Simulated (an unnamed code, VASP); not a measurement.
# GaP in VASP and in the unnamed code

Contents of INCAR:

```
SYSTEM = GaP
  PREC = Accurate
  ENCUT = 500
  EDIFF = 1E-6
  ISMEAR = 0
  SIGMA = 0.01
  LREAL = .FALSE.
  LASPH = .TRUE.
  NELM = 120
  ALGO = Normal
  ISIF = 2
  LWAVE = .FALSE.
  LCHARG = .FALSE.
  GGA = PE
  NBANDS = 16
  GGA_COMPAT = .FALSE.
```

File KPOINTS:

```
regular mesh
0
G
  6 6 6
  0 0 0
```

The input POSCAR:

```
GaP
1.0
    0.0000000000      2.7252500000      2.7252500000
    2.7252500000      0.0000000000      2.7252500000
    2.7252500000      2.7252500000      0.0000000000
Ga P
1 1
Direct
   -0.0091734703      0.0091734703     -0.0091734703
    0.2500000000      0.2500000000      0.2500000000
```

Input for the unnamed code:

```yaml
crystal:
  lattice:
    - [0.0, 2.72525, 2.72525]
    - [2.72525, 0.0, 2.72525]
    - [2.72525, 2.72525, 0.0]
  atoms:
    - { symbol: Ga, position: [-0.009173470323823504, 0.009173470323823504, -0.009173470323823504] }
    - { symbol: P, position: [0.25, 0.25, 0.25] }
basis:
  ecutwfc: 550.0
kpoints:
  mp_grid:
    grid: [6, 6, 6]
hamiltonian:
  xc: pbe
scf:
  max_iter: 50
  occupations:
    method: fixed
output:
  forces: true
```

Alike in both runs: task single point; functional PBE; k mesh 6 × 6 × 6; no spin polarisation.

```csv
,VASP,unnamed code
version,VASP 6.6.1,unnamed code
potentials or method,"VASP PAW PBE potentials, release 64 (Ga_d, P), cutoff 500 eV","plane waves, PAW"
occupations,"gaussian, width 0.01 eV",fixed
valence electrons in the cell,18,18
```

The unnamed code gave:

* rms of the force components (eV/Å): 0.291

**Question.** Which values does VASP return?

**Answer.** rms of the force components (eV/Å): 0.289.

Atom by atom the forces differ by 0.002 eV/Å (rms over components).
